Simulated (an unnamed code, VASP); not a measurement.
**One calculation of Zr5Cl, two programs**

```
CELL_PARAMETERS angstrom
0.00000 3.61169 7.63457
2.81214 0.00000 7.63457
2.81214 3.61169 0.00000
ATOMIC_POSITIONS crystal
Zr 0.83090 0.16910 0.83090
Zr 0.16910 0.83090 0.16910
Zr 0.33607 0.33607 0.16393
Zr 0.16393 0.16393 0.33607
Zr 0.75000 0.75000 0.75000
Cl 0.50000 0.50000 0.50000
```

Alike in both runs: functional PBE; k mesh 4 × 4 × 4; occupations gaussian, width 0.2 eV; no spin polarisation.

The unnamed code relaxed the structure, and its values are those at the end. VASP's run is a single point on that final structure, the one shown.

|  | VASP | unnamed code |
| --- | --- | --- |
| version | VASP 6.6.1 | unnamed code |
| potentials or method | VASP PAW PBE potentials, release 64 (Zr_sv, Cl) | scalar-relativistic, plane waves, PAW |
| plane-wave cutoff (eV) | 520 | 420 |
| valence electrons in the cell | 67 | 67 |

|  | VASP | unnamed code | unnamed code less VASP |
| --- | --- | --- | --- |
| gap on the k mesh at the Fermi level (eV) | none | none | - |
| pressure (GPa) | 0.1 | 0.0 | -0.08 |
| rms of the force components (eV/Å) | 0.023 | 0.013 | -0.0097 |

A gap of «none» marks a metal or a gap that the smearing closes.

The k mesh is coarse, so the values compare programs but aren't converged.

Cost of the runs:

|  | unnamed code | VASP |
| --- | --- | --- |
| wall time | 248 s | not given |
| run on | 1 thread | 1 core |
| processor | Intel Xeon at 2.5 GHz (Skylake/Cascade Lake) | virtual AMD Turin |
| launch command | `dft run input.yaml --threads 1 --pin off --max-ram 2560MiB --backend cpu --events-out ev --progress --plain --runs-dir out` | `mpirun -np 1 vasp_std > vasp.out` |

Each run was timed once on a shared host, so it is rough. The unnamed code's time covers its whole relaxation, of 15 steps. The unnamed code was a development build.
